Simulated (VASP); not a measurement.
Input of a VASP 6.6.1 run:

Contents of POSCAR:

```
Sn3GeO8
1.0
    3.7360237367      0.0000000000      0.0000000000
    0.0000000000      6.4738188441      0.0000000000
    0.0000000000      0.0000000000      5.6158337491
Sn O Ge
3 8 1
Direct
    0.5000000000      0.0000000000      0.5134485893
    0.0000000000      0.7473703585     -0.0362653647
    0.0000000000      0.2526296415     -0.0362653647
    0.5000000000      0.7262948839      0.3585840268
    0.0000000000      0.0000000000      0.1686007628
    0.0000000000      0.0000000000      0.6778623827
    0.5000000000      0.7409604904      0.8201313468
    0.5000000000      0.2737051161      0.3585840268
    0.0000000000      0.5000000000      0.1540603676
    0.0000000000      0.5000000000      0.6581345063
    0.5000000000      0.2590395096      0.8201313468
    0.5000000000      0.5000000000      0.5429933738
```

File INCAR.step1:

```
PREC     = Accurate       # precision mode
ENCUT    = 660            # plane-wave cutoff, eV
ISMEAR   = 0              # smearing method
SIGMA    = 0.01           # smearing width, eV
LREAL    = F              # projectors in reciprocal space
LASPH    = T              # aspherical terms in the spheres
NELM     = 120            # most SCF steps
NBANDS   = 64             # bands
GGA      = PE             # functional
ALGO     = Normal         # electronic algorithm
EDIFF    = 1E-5           # SCF threshold, eV
LWAVE    = T              # write WAVECAR
LCHARG   = F              # write CHGCAR
GGA_COMPAT= F
```

The input INCAR.step2:

```
PREC     = Accurate       # precision mode
ENCUT    = 660            # plane-wave cutoff, eV
EDIFF    = 1E-6           # SCF threshold, eV
ISMEAR   = 0              # smearing method
SIGMA    = 0.01           # smearing width, eV
LREAL    = F              # projectors in reciprocal space
LASPH    = T              # aspherical terms in the spheres
NELM     = 120            # most SCF steps
ALGO     = Normal         # electronic algorithm
ISIF     = 2              # what is computed and relaxed
LWAVE    = F              # write WAVECAR
LCHARG   = F              # write CHGCAR
METAGGA  = R2SCAN         # meta-GGA
LMIXTAU  = T            
NBANDS   = 64             # bands
ISTART   = 1            
GGA_COMPAT= F
```

The input KPOINTS:

```
Automatic mesh
0
Gamma
  8 4 4
```

Potentials or basis: VASP PAW PBE potentials, release 64 (Sn_d, O, Ge_d).

Run with:

```bash
$ cat potpaw_PBE.64/Sn_d/POTCAR potpaw_PBE.64/O/POTCAR potpaw_PBE.64/Ge_d/POTCAR > POTCAR
$ cp INCAR.step1 INCAR
$ mpirun -np 1 vasp_std > vasp.out
$ cp INCAR.step2 INCAR
$ mpirun -np 1 vasp_std > vasp.out
```

Task: Predict the band gap on the k mesh.

Result: 1.48 eV (least direct gap 1.57 eV).

Task: What does it give for the largest force?

Result: 0.134 eV/Å.

Task: Estimate the pressure.

Result: 1.0 GPa.

Forces on the atoms (eV/Å):
```
Sn   0.000  0.000 -0.025
Sn   0.000  0.012  0.014
Sn   0.000 -0.012  0.014
O    0.000  0.014 -0.094
O    0.000  0.000  0.082
O    0.000  0.000  0.027
O    0.000 -0.004 -0.046
O    0.000 -0.014 -0.094
O    0.000  0.000  0.134
O    0.000  0.000 -0.004
O    0.000  0.004 -0.046
Ge   0.000  0.000  0.038
```

Caveat: the PAW data sets were made with another functional, which shifts forces and pressure a little; spin-orbit coupling is left out, which moves the levels of the heavy elements. A k mesh can miss the band edges.

Cost: the r2SCAN single point behind this (12 atoms in its input) needed 54 min (wall time) on one MPI rank of Intel Xeon 8259CL. The host was shared, so the time is rough.
